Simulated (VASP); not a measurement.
A run of VASP 6.6.1:

The input INCAR:

```
ALGO = Normal
EDIFF = 1E-6
ENCUT = 520
GGA = PS
ISIF = 2
ISMEAR = -1
LASPH = T
LCHARG = F
LREAL = Auto
LWAVE = F
NBANDS = 86
NELECT = 136.0
NELM = 60
PREC = Accurate
SIGMA = 0.05
```

KPOINTS

```
k-points
0
Gamma
  2 1 1
```

Contents of POSCAR:

```
Rb3Be4Si4O14
1.0
    5.3039250000      0.0000000000      0.0000000000
    0.0000000000      8.6078830000      0.0000000000
    0.0000000000      0.0000000000      9.1941650000
Rb Be Si O
3 4 4 14
Direct
    0.4710473847      0.0333066795      0.4101296855
    0.0595219578     -0.0047398414      0.0017293577
    0.5147131605      0.5060593877      0.5537207566
    0.4474987863      0.2534885755      0.7823657722
    0.9958851228      0.6838963773      0.3403136663
   -0.0282620889      0.2849481109      0.2636454751
    0.4608473913      0.7998249976      0.8373462952
    0.9829324510      0.8161937145      0.6553939374
   -0.0098040602      0.2224124096      0.6060039166
    0.5042680656      0.2649896612      0.1193365575
    0.4889586485      0.6529131495      0.1451355289
    0.2119185320      0.7800291895      0.7649634306
    0.0332772428      0.3055803616      0.4527110401
    0.2727414132      0.7211993936      0.2611765179
    0.7121895577      0.1980858708      0.2195740451
    0.6970498263      0.2471455525      0.6683151760
    0.0303925866      0.0267429285      0.5709708277
    0.7614738142      0.8493958387      0.7599602574
    1.0226388948      0.6779483411      0.5284112260
    0.4751198405      0.4646670964      0.0991498412
    0.5067002267      0.2106092752      0.9450450367
    0.2264926446      0.2326355969      0.2163002295
    0.1493799403      0.2243060227      0.7456794608
    0.5459918834      0.7525079047      0.9875937619
    0.7416960081      0.6879856522      0.2549007985
```

Potentials or basis: VASP PAW PBE potentials, release 64 (Rb_sv, Be, Si, O).

Launch:

```sh
$ cat potpaw_PBE.64/Rb_sv/POTCAR potpaw_PBE.64/Be/POTCAR potpaw_PBE.64/Si/POTCAR potpaw_PBE.64/O/POTCAR > POTCAR
$ mpirun -np 1 vasp_std > vasp.out
```

Hardware: 1 thread of AMD EPYC 7R13 Processor (Zen 3) (shared host).

How long does it take, and how much memory?

It took 6.4 min on 1 thread of AMD EPYC 7R13 Processor (Zen 3), on a shared host, peak memory 0.4 GiB. Counts: scf iterations 18, k points 2.
